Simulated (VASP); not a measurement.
# Si (Fd-3m) in VASP: further runs

Runs on Si. Level: PBE. Tasks: electric field gradients.

Everything below comes from runs of VASP 6.6.1. Logs are shortened: lines on timing, memory, paths and dates and some standing lists are left out, and cuts for length are marked.

### 1 The cell of the first run

The structure is cubic, space group Fd-3m (No. 227). The conventional cell has a = 5.560 Å, b = 5.560 Å, c = 5.560 Å, α = 90.00°, β = 90.00°, γ = 90.00°. Si (site symmetry -43m) has 4 Si at 2.41 Å within 3.2 Å.

### 2 Electric field gradients, PBE (21.48 Å³/atom)

The input, INCAR:

```
PREC = Accurate
ENCUT = 520
EDIFF = 1E-8
ISMEAR = -1
SIGMA = 0.05
LREAL = False
LASPH = True
NELM = 80
ALGO = Normal
ISIF = 2
LWAVE = False
LCHARG = False
GGA = PE
LEFG = True
NBANDS = 11
```

The input, KPOINTS:

```
regular mesh
0
Gamma
  13 13 13
```

The input, POSCAR:

```
Si
1.0
    0.0000000000      2.7797586233      2.7797586233
    2.7797586233      0.0000000000      2.7797586233
    2.7797586233      2.7797586233      0.0000000000
Si
2
Direct
    0.0000000000      0.0000000000      0.0000000000
    0.2500000000      0.2500000000      0.2500000000
```

Potentials or basis: VASP PAW PBE potentials, release 64 (Si).

Launch:

```bash
$ cat potpaw_PBE.64/Si/POTCAR > POTCAR
$ mpirun -np 1 vasp_std > vasp.out
```

OUTCAR:

```text
PREC = Accurate
   ENCUT = 520
   EDIFF = 1E-8
   ISMEAR = -1
   LREAL = False
   LASPH = True
   NELM = 80
   ISIF = 2
   GGA = PE

 ion  position               nearest neighbor table
   1  0.000  0.000  0.000-   2 2.41   2 2.41   2 2.41   2 2.41
   2  0.250  0.250  0.250-   1 2.41   1 2.41   1 2.41   1 2.41

  LATTYP: Found a face centered cubic cell.
 ALAT       =     5.5595172466

  Lattice vectors:

 A1 = (   0.0000000000,   2.7797586233,   2.7797586233)
 A2 = (   2.7797586233,   0.0000000000,   2.7797586233)
 A3 = (   2.7797586233,   2.7797586233,   0.0000000000)

Analysis of symmetry for initial positions (statically):
=====================================================================
 Subroutine PRICEL returns:
 Original cell was already a primitive cell.

 Routine SETGRP: Setting up the symmetry group for a
 face centered cubic supercell.

 Subroutine GETGRP returns: Found 48 space group operations
 (whereof 24 operations were pure point group operations)
 out of a pool of 48 trial point group operations.

The static configuration has the point symmetry T_d .
 The point group associated with its full space group is O_h .

Analysis of symmetry for dynamics (positions and initial velocities):
=====================================================================
 Subroutine PRICEL returns:
 Original cell was already a primitive cell.

 Routine SETGRP: Setting up the symmetry group for a
 face centered cubic supercell.

 Subroutine GETGRP returns: Found 48 space group operations
 (whereof 24 operations were pure point group operations)
 out of a pool of 48 trial point group operations.

The dynamic configuration has the point symmetry T_d .
 The point group associated with its full space group is O_h .

 Subroutine INISYM returns: Found 48 space group operations
 (whereof 24 operations are pure point group operations),
 and found     1 'primitive' translations

----------------------------------------------------------------------------------------

                                     Primitive cell

  volume of cell :      42.9587

  direct lattice vectors                    reciprocal lattice vectors
     0.000000000  2.779758623  2.779758623    -0.179871733  0.179871733  0.179871733
[... 134 lines left out ...]
 E-fermi :   5.4790     XC(G=0):  -9.1360

 val. band max:        5.1365501046   @ k =   0.0000   0.0000   0.0000
 cond. band min:       5.8486377057   @ k =   0.3846   0.3846   0.0000
 fundamental gap:      0.7120876011
 Fermi energy:         5.4790214155

 k-point     1 :       0.0000    0.0000    0.0000
  band No.  band energies     occupation
      1      -6.3518      2.00000
      2       5.1366      1.99788
      3       5.1366      1.99788
      4       5.1366      1.99788
      5       7.6706      0.00000
      6       7.6706      0.00000
      7       7.6706      0.00000
      8       7.7186      0.00000
      9      12.8177      0.00000
     10      12.8177      0.00000
     11      12.8252      0.00000
[... 309 lines left out ...]
 k-point    24 :       0.4615    0.1538    0.0000
  band No.  band energies     occupation
      1      -4.2748      2.00000
      2      -0.9199      2.00000
      3       2.7670      2.00000
      4       3.4981      2.00000
      5       7.1873      0.00000
      6       8.9157      0.00000
      7       9.6425      0.00000
      8      11.0317      0.00000
      9      14.4076      0.00000
     10      15.7056      0.00000
     11      16.0945      0.00000

 [... further k-points ...]

------------------------ aborting loop because EDIFF is reached ----------------------------------------

  FORCE on cell =-STRESS in cart. coord.  units (eV):
  Direction    XX          YY          ZZ          XY          YZ          ZX
  --------------------------------------------------------------------------------------
  -------------------------------------------------------------------------------------
  Total       -1.0588211     -1.0588211     -1.0588211      0.0000000     -0.0000000      0.0000000
  in kB      -39.4895266    -39.4895266    -39.4895266      0.0000000     -0.0000000      0.0000000
  external PRESSURE =     -39.4895266 kB  Pullay stress =       0.0000000 kB

 VOLUME and BASIS-vectors are now :
 -----------------------------------------------------------------------------
  energy-cutoff  :      520.00
  volume of cell :       42.96
      direct lattice vectors                 reciprocal lattice vectors
     0.000000000  2.779758623  2.779758623    -0.179871733  0.179871733  0.179871733
     2.779758623  0.000000000  2.779758623     0.179871733 -0.179871733  0.179871733
     2.779758623  2.779758623  0.000000000     0.179871733  0.179871733 -0.179871733

 POSITION                                       TOTAL-FORCE (eV/Angst)
 -----------------------------------------------------------------------------------
      0.00000      0.00000      0.00000        -0.000000     -0.000000     -0.000000
      1.38988      1.38988      1.38988         0.000000      0.000000      0.000000
 -----------------------------------------------------------------------------------
    total drift:                               -0.000000     -0.000000     -0.000000

  FREE ENERGIE OF THE ION-ELECTRON SYSTEM (eV)
  ---------------------------------------------------
  free  energy   TOTEN  =       -10.8232631370 eV

  energy  without entropy=      -10.8232575756  energy(sigma->0) =      -10.82326036

 Electric field gradients (V/A^2)
---------------------------------------------------------------------
 ion       V_xx      V_yy      V_zz      V_xy      V_xz      V_yz
---------------------------------------------------------------------
   1       0.000     0.000    -0.000    -0.000    -0.000    -0.000
   2      -0.000     0.000    -0.000    -0.000    -0.000    -0.000
---------------------------------------------------------------------

 Electric field gradients after diagonalization (V/A^2)
 (convention: |V_zz| > |V_xx| > |V_yy|)
----------------------------------------------------------------------
 ion       V_xx      V_yy      V_zz     asymmetry (V_yy - V_xx)/ V_zz
----------------------------------------------------------------------
   1       0.000     0.000    -0.000       0.000
   2       0.000     0.000    -0.000       0.000
----------------------------------------------------------------------

           NMR quadrupolar parameters

 Cq : quadrupolar parameter    Cq=e*Q*V_zz/h
 eta: asymmetry parameters     (V_yy - V_xx)/ V_zz
 Q  : nuclear electric quadrupole moment in mb (millibarn)
----------------------------------------------------------------------
 ion       Cq(MHz)       eta       Q (mb)
----------------------------------------------------------------------
   1      -0.000       0.000       1.000
   2      -0.000       0.000       1.000
----------------------------------------------------------------------
```

OSZICAR:

```text
N       E                     dE             d eps       ncg     rms          rms(c)
DAV:   1     0.626564680940E+01    0.62656E+01   -0.30796E+03  1848   0.550E+02
DAV:   2    -0.104377550223E+02   -0.16703E+02   -0.16065E+02  2517   0.837E+01
DAV:   3    -0.109609148028E+02   -0.52316E+00   -0.52188E+00  2399   0.123E+01
DAV:   4    -0.109651763975E+02   -0.42616E-02   -0.42608E-02  2192   0.139E+00
DAV:   5    -0.109652247721E+02   -0.48375E-04   -0.48374E-04  2383   0.139E-01    0.445E+00
DAV:   6    -0.108684318355E+02    0.96793E-01   -0.51747E-02  2109   0.938E-01    0.270E+00
DAV:   7    -0.108216910848E+02    0.46741E-01   -0.10643E-01  2107   0.146E+00    0.141E-01
DAV:   8    -0.108230100305E+02   -0.13189E-02   -0.51521E-03  2130   0.378E-01    0.756E-02
DAV:   9    -0.108232399502E+02   -0.22992E-03   -0.23283E-04  2259   0.898E-02    0.538E-02
DAV:  10    -0.108232619916E+02   -0.22041E-04   -0.19136E-05  2261   0.254E-02    0.422E-03
DAV:  11    -0.108232629301E+02   -0.93850E-06   -0.19691E-06  2239   0.723E-03    0.287E-03
DAV:  12    -0.108232630820E+02   -0.15196E-06   -0.45863E-07  2142   0.418E-03    0.163E-03
DAV:  13    -0.108232631282E+02   -0.46166E-07   -0.42282E-09  2139   0.434E-04    0.199E-04
DAV:  14    -0.108232631370E+02   -0.87451E-08   -0.56020E-10  1337   0.156E-04
   1 F= -.10823263E+02 E0= -.10823260E+02  d E =-.556138E-05
```

stdout:

```text
POSCAR found type information on POSCAR Si
 POSCAR found :  1 types and       2 ions
 scaLAPACK will be used
 LDA part: xc-table for (Slater+PW92), standard interpolation
 POSCAR, INCAR and KPOINTS ok, starting setup
 FFT: planning ... GRIDC
 FFT: planning ... GRID_SOFT
 FFT: planning ... GRID
 WAVECAR not read
 entering main loop
ion   1

ion   2
```

Wall time 27 s (1 thread of Intel Xeon Platinum 8488C (Sapphire Rapids), shared host); peak memory 0.17 GiB.

Results:

- Free energy: -10.8233 eV
- Pressure: -3.9 GPa
- Band gap on the k mesh: 0.71 eV (least direct gap 2.43 eV)
- Largest electric field gradient by atom: zero within the noise of the run

Levels at points of the mesh, in eV from the valence-band top:
```
           k point  band 2  band 3  band 4  band 5  band 6  band 7
(0.00, 0.00, 0.00)    0.00    0.00    0.00    2.53    2.53    2.53
```

Caveat: the cell stands under tension; an odd mesh through Γ misses points on the zone boundary, where band edges can lie.

### 3 Electric field gradients, PBE (21.48 Å³/atom)

The input, INCAR:

```
SYSTEM = Si
  ALGO = Normal
  EDIFF = 1E-8
  ENCUT = 520
  GGA = PE
  ISIF = 2
  ISMEAR = -1
  LASPH = .True.
  LCHARG = .False.
  LEFG = .True.
  LREAL = .False.
  LWAVE = .False.
  NBANDS = 11
  NELM = 100
  PREC = Accurate
  SIGMA = 0.05
```

The input, KPOINTS:

```
k-points
0
Gamma
  13 13 13
  0 0 0
```

POSCAR is that of step 2.

Potentials or basis: VASP PAW PBE potentials, release 64 (Si).

Launch:

```bash
$ cat potpaw_PBE.64/Si/POTCAR > POTCAR
$ mpirun -np 1 vasp_std > vasp.out
```

OUTCAR:

```text
SYSTEM = Si
   EDIFF = 1E-8
   ENCUT = 520
   GGA = PE
   ISIF = 2
   ISMEAR = -1
   LASPH = .True.
   LREAL = .False.
   NELM = 100
   PREC = Accurate

 ion  position               nearest neighbor table
   1  0.000  0.000  0.000-   2 2.41   2 2.41   2 2.41   2 2.41
   2  0.250  0.250  0.250-   1 2.41   1 2.41   1 2.41   1 2.41

  LATTYP: Found a face centered cubic cell.
 ALAT       =     5.5595172466

  Lattice vectors:

 A1 = (   0.0000000000,   2.7797586233,   2.7797586233)
 A2 = (   2.7797586233,   0.0000000000,   2.7797586233)
 A3 = (   2.7797586233,   2.7797586233,   0.0000000000)

Analysis of symmetry for initial positions (statically):
=====================================================================
 Subroutine PRICEL returns:
 Original cell was already a primitive cell.

 Routine SETGRP: Setting up the symmetry group for a
 face centered cubic supercell.

 Subroutine GETGRP returns: Found 48 space group operations
[... 525 lines left out ...]
  volume of cell :       42.96
      direct lattice vectors                 reciprocal lattice vectors
     0.000000000  2.779758623  2.779758623    -0.179871733  0.179871733  0.179871733
     2.779758623  0.000000000  2.779758623     0.179871733 -0.179871733  0.179871733
     2.779758623  2.779758623  0.000000000     0.179871733  0.179871733 -0.179871733

 POSITION                                       TOTAL-FORCE (eV/Angst)
 -----------------------------------------------------------------------------------
      0.00000      0.00000      0.00000        -0.000000     -0.000000     -0.000000
      1.38988      1.38988      1.38988         0.000000      0.000000      0.000000
 -----------------------------------------------------------------------------------
    total drift:                               -0.000000     -0.000000     -0.000000

  FREE ENERGIE OF THE ION-ELECTRON SYSTEM (eV)
  ---------------------------------------------------
  free  energy   TOTEN  =       -10.8232631370 eV

  energy  without entropy=      -10.8232575756  energy(sigma->0) =      -10.82326036

 Electric field gradients (V/A^2)
---------------------------------------------------------------------
 ion       V_xx      V_yy      V_zz      V_xy      V_xz      V_yz
---------------------------------------------------------------------
   1       0.000     0.000    -0.000    -0.000    -0.000    -0.000
   2      -0.000     0.000    -0.000    -0.000    -0.000    -0.000
---------------------------------------------------------------------

 Electric field gradients after diagonalization (V/A^2)
 (convention: |V_zz| > |V_xx| > |V_yy|)
----------------------------------------------------------------------
 ion       V_xx      V_yy      V_zz     asymmetry (V_yy - V_xx)/ V_zz
----------------------------------------------------------------------
   1       0.000     0.000    -0.000       0.000
   2       0.000     0.000    -0.000       0.000
----------------------------------------------------------------------

           NMR quadrupolar parameters

 Cq : quadrupolar parameter    Cq=e*Q*V_zz/h
 eta: asymmetry parameters     (V_yy - V_xx)/ V_zz
 Q  : nuclear electric quadrupole moment in mb (millibarn)
----------------------------------------------------------------------
 ion       Cq(MHz)       eta       Q (mb)
----------------------------------------------------------------------
   1      -0.000       0.000       1.000
   2      -0.000       0.000       1.000
----------------------------------------------------------------------
```

OSZICAR:

```text
N       E                     dE             d eps       ncg     rms          rms(c)
DAV:   1     0.626564680940E+01    0.62656E+01   -0.30796E+03  1848   0.550E+02
DAV:   2    -0.104377550223E+02   -0.16703E+02   -0.16065E+02  2517   0.837E+01
DAV:   3    -0.109609148028E+02   -0.52316E+00   -0.52188E+00  2399   0.123E+01
DAV:   4    -0.109651763975E+02   -0.42616E-02   -0.42608E-02  2192   0.139E+00
DAV:   5    -0.109652247721E+02   -0.48375E-04   -0.48374E-04  2383   0.139E-01    0.445E+00
DAV:   6    -0.108684318355E+02    0.96793E-01   -0.51747E-02  2109   0.938E-01    0.270E+00
DAV:   7    -0.108216910848E+02    0.46741E-01   -0.10643E-01  2107   0.146E+00    0.141E-01
DAV:   8    -0.108230100305E+02   -0.13189E-02   -0.51521E-03  2130   0.378E-01    0.756E-02
DAV:   9    -0.108232399502E+02   -0.22992E-03   -0.23283E-04  2259   0.898E-02    0.538E-02
DAV:  10    -0.108232619916E+02   -0.22041E-04   -0.19136E-05  2261   0.254E-02    0.422E-03
DAV:  11    -0.108232629301E+02   -0.93850E-06   -0.19691E-06  2239   0.723E-03    0.287E-03
DAV:  12    -0.108232630820E+02   -0.15196E-06   -0.45863E-07  2142   0.418E-03    0.163E-03
DAV:  13    -0.108232631282E+02   -0.46166E-07   -0.42282E-09  2139   0.434E-04    0.199E-04
DAV:  14    -0.108232631370E+02   -0.87451E-08   -0.56020E-10  1337   0.156E-04
   1 F= -.10823263E+02 E0= -.10823260E+02  d E =-.556138E-05
```

stdout:

```text
POSCAR found type information on POSCAR Si
 POSCAR found :  1 types and       2 ions
 scaLAPACK will be used
 LDA part: xc-table for (Slater+PW92), standard interpolation
 POSCAR, INCAR and KPOINTS ok, starting setup
 FFT: planning ... GRIDC
 FFT: planning ... GRID_SOFT
 FFT: planning ... GRID
 WAVECAR not read
 entering main loop
ion   1

ion   2
```

Wall time 27 s (1 thread of Intel Xeon Platinum 8488C (Sapphire Rapids), shared host); peak memory 0.17 GiB.

What came out:

```yaml
Free_energy: -10.8233 eV
Pressure: -3.9 GPa
Band_gap_on_the_k_mesh: 0.71 eV (least direct gap 2.43 eV)
Largest_electric_field_gradient_by_atom: zero within the noise of the run
```

Caveat: the cell stands under tension; an odd mesh through Γ misses points on the zone boundary, where band edges can lie.
